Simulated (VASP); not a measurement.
# Ni (Fd-3m) in VASP: a series of runs, part 2 of 2

VASP 6.6.1. The steps go on from the part before.

### Step 5. Single point, r2SCAN

This run uses another cell than the first one, of 15.76 Å³/atom, 1.136 times its volume.

File POSCAR:

```
Ni
1.0
    0.0000000000      2.5072019934      2.5072019934
    2.5072019934      0.0000000000      2.5072019934
    2.5072019934      2.5072019934      0.0000000000
Ni
2
Direct
    0.1250000000      0.1250000000      0.1250000000
    0.8750000000      0.8750000000      0.8750000000
```

File INCAR.step1:

```
PREC = Accurate
ENCUT = 520
ISMEAR = -1
SIGMA = 0.1
LREAL = F
LASPH = T
NELM = 100
NBANDS = 17
GGA = PE
ALGO = Normal
EDIFF = 1E-4
LWAVE = T
LCHARG = F
```

File INCAR.step2:

```
PREC = Accurate
ENCUT = 520
EDIFF = 1E-7
ISMEAR = -1
SIGMA = 0.1
LREAL = F
LASPH = T
NELM = 100
ALGO = Normal
ISIF = 2
LWAVE = F
LCHARG = F
METAGGA = R2SCAN
LMIXTAU = T
NBANDS = 17
ISTART = 1
```

File KPOINTS:

```
regular mesh
0
Gamma
  12 12 12
```

Potentials or basis: VASP PAW PBE potentials, release 64 (Ni).

Run with:

```console
$ cat potpaw_PBE.64/Ni/POTCAR > POTCAR
$ cp INCAR.step1 INCAR
$ mpirun -np 1 vasp_std > vasp.out
$ cp INCAR.step2 INCAR
$ mpirun -np 1 vasp_std > vasp.out
```

OUTCAR:

```text
PREC = Accurate
   ENCUT = 520
   EDIFF = 1E-7
   ISMEAR = -1
   LREAL = F
   LASPH = T
   NELM = 100
   ISIF = 2
   METAGGA = R2SCAN
   ISTART = 1

 ion  position               nearest neighbor table
   1  0.125  0.125  0.125-   2 2.17   2 2.17   2 2.17   2 2.17
   2  0.875  0.875  0.875-   1 2.17   1 2.17   1 2.17   1 2.17

  LATTYP: Found a face centered cubic cell.
 ALAT       =     5.0144039868

  Lattice vectors:

 A1 = (   0.0000000000,   2.5072019934,   2.5072019934)
 A2 = (   2.5072019934,   0.0000000000,   2.5072019934)
 A3 = (   2.5072019934,   2.5072019934,   0.0000000000)

Analysis of symmetry for initial positions (statically):
=====================================================================
 Subroutine PRICEL returns:
 Original cell was already a primitive cell.

 Routine SETGRP: Setting up the symmetry group for a
 face centered cubic supercell.

 Subroutine GETGRP returns: Found 48 space group operations
 (whereof 12 operations were pure point group operations)
 out of a pool of 48 trial point group operations.

The static configuration has the point symmetry D_3d.
 The point group associated with its full space group is O_h .

Analysis of symmetry for dynamics (positions and initial velocities):
=====================================================================
 Subroutine PRICEL returns:
 Original cell was already a primitive cell.

 Routine SETGRP: Setting up the symmetry group for a
 face centered cubic supercell.

 Subroutine GETGRP returns: Found 48 space group operations
 (whereof 12 operations were pure point group operations)
 out of a pool of 48 trial point group operations.

The dynamic configuration has the point symmetry D_3d.
 The point group associated with its full space group is O_h .

 Subroutine INISYM returns: Found 48 space group operations
 (whereof 12 operations are pure point group operations),
[... 104 lines left out ...]
   POTIM  = 0.5000    time-step for ionic-motion
   TEBEG  =    0.0;   TEEND  =   0.0 temperature during run
   PSTRESS=    0.0 pullay stress
   NELECT =      20.0000    total number of electrons
   NUPDOWN=      -1.0000    fix difference up-down
   EMIN   =  10.00;   EMAX   =-10.00  energy-range for DOS
   EFERMI =   0.00;   METHOD = LEGACY
   ISMEAR =    -1;   SIGMA  =   0.10  broadening in eV -4-tet -1-fermi 0-gaus
   EFERMI_NEDOS =   21; number of points for ismear=-14 and -15
   IALGO  =     38    algorithm
   IMIX   =      4    mixing-type and parameters
     AMIX     =   0.40;   BMIX     =  1.00
     AMIX_MAG =   1.60;   BMIX_MAG =  1.00
  volume/ion in A,a.u.               =      15.76       106.36
  Fermi-wavevector in a.u.,A,eV,Ry     =   1.406756  2.658384 26.925427  1.978963
  Thomas-Fermi vector in A             =   2.529084
   LORBIT       =      0    0 simple, 1 ext, 2 COOP (PROOUT), +10 PAW based schemes
   METAGGA = R2SCAN    functional components
   LHFCALC =     F    Hartree Fock is set to
   AEXX    =    0.0000 exact exchange contribution
   IVDW    =     0    specifies the selected vdW correction
   LEPSILON=     F    determine dielectric tensor
   LRPA    =     F    only Hartree local field effects (RPA)
 non-spin polarized calculation
  energy-cutoff  :      520.00
  volume of cell :       31.52
 maximum number of plane-waves:       881
   NGX = 13   NGY = 13   NGZ = 13

 number of electron      19.9999989 magnetization

 Free energy of the ion-electron system (eV)
  ---------------------------------------------------
  ext. energy  EPLUGINS =         0.00000000
  ---------------------------------------------------
  free energy    TOTEN  =       -21.16175831 eV

  energy without entropy =      -20.95639904  energy(sigma->0) =      -21.05907867

 E-fermi :   4.8647     XC(G=0): -11.5885

 val. band max:        4.8635473140   @ k =   0.4167   0.1667   0.0833
 cond. band min:       4.8660376023   @ k =  -0.3333   0.3333   0.0000
 fundamental gap:      0.0024902883
 Fermi energy:         4.8646699301

 k-point     1 :       0.0000    0.0000    0.0000
  band No.  band energies     occupation
      1      -1.9266      2.00000
      2       2.0099      2.00000
      3       2.0099      2.00000
      4       2.0709      2.00000
      5       2.0709      2.00000
      6       2.0709      2.00000
[... 457 lines left out ...]
      4       2.0757      2.00000
      5       2.4018      2.00000
      6       2.5489      2.00000
[... 9 lines left out ...]
     16      20.2726      0.00000
     17      21.3598      0.00000

 [... further k-points ...]
[... 5 lines left out ...]
  --------------------------------------------------------------------------------------
  -------------------------------------------------------------------------------------
  Total       -0.0031096     -0.0031096     -0.0031096     -0.0000000      0.0000000      0.0000000
  in kB       -0.1580570     -0.1580570     -0.1580570     -0.0000000      0.0000000      0.0000000
  external PRESSURE =      -0.1580570 kB  Pullay stress =       0.0000000 kB

 VOLUME and BASIS-vectors are now :
 -----------------------------------------------------------------------------
  energy-cutoff  :      520.00
  volume of cell :       31.52
      direct lattice vectors                 reciprocal lattice vectors
     0.000000000  2.507201993  2.507201993    -0.199425496  0.199425496  0.199425496
     2.507201993  0.000000000  2.507201993     0.199425496 -0.199425496  0.199425496
     2.507201993  2.507201993  0.000000000     0.199425496  0.199425496 -0.199425496

 POSITION                                       TOTAL-FORCE (eV/Angst)
 -----------------------------------------------------------------------------------
      0.62680      0.62680      0.62680         0.000000      0.000000      0.000000
      4.38760      4.38760      4.38760        -0.000000     -0.000000     -0.000000
 -----------------------------------------------------------------------------------
    total drift:                                0.000000      0.000000     -0.000000

  FREE ENERGIE OF THE ION-ELECTRON SYSTEM (eV)
  ---------------------------------------------------
  free  energy   TOTEN  =       -21.1617583051 eV

  energy  without entropy=      -20.9563990446  energy(sigma->0) =      -21.05907867
```

OUTCAR.step1:

```text
PREC = Accurate
   ENCUT = 520
   ISMEAR = -1
   LREAL = F
   LASPH = T
   NELM = 100
[... 700 lines left out ...]
 -----------------------------------------------------------------------------------
      0.62680      0.62680      0.62680         0.000000      0.000000      0.000000
      4.38760      4.38760      4.38760        -0.000000     -0.000000     -0.000000
 -----------------------------------------------------------------------------------
    total drift:                                0.000000      0.000000     -0.000000

  FREE ENERGIE OF THE ION-ELECTRON SYSTEM (eV)
  ---------------------------------------------------
  free  energy   TOTEN  =        -8.4622065831 eV

  energy  without entropy=       -8.2548613385  energy(sigma->0) =       -8.35853396
```

It took 2 min on 1 thread of Intel Xeon Platinum 8488C (Sapphire Rapids), shared host; peak memory 0.18 GiB.

What came out:

```yaml
Free_energy: -21.1618 eV
Pressure: 0.0 GPa
Band_gap_on_the_k_mesh: zero (band 10 reaches 4.95 eV, above the bottom of band 11 at 4.63 eV)
```

Caveat: the PAW data sets were made with another functional, which shifts forces and pressure a little; the run has no spin polarisation. Spin polarisation is off, so any magnetic state and its effect on volume and gap are missing.

### Step 6. Summary

```csv
cell,gap on the mesh (eV),pressure (GPa)
"a = 3.398 Å, angles 60.0°, 2 atoms",none,17.8
"a = 3.449 Å, angles 60.0°, 2 atoms",none,10.6
"a = 3.498 Å, angles 60.0°, 2 atoms",none,4.8
"a = 3.546 Å, angles 60.0°, 2 atoms",none,0.0
```

Alike in all rows: task single point; level r2SCAN; potentials or basis VASP PAW PBE potentials, release 64 (Ni); no spin polarisation; k mesh 12 × 12 × 12; cutoff (eV) 520; smearing fermi-dirac 0.1 eV.

Caveats: the PAW data sets were made with another functional, which shifts forces and pressure a little; the run has no spin polarisation.

Total energies depend on the potentials used, so only differences within one code and one set of settings carry meaning.
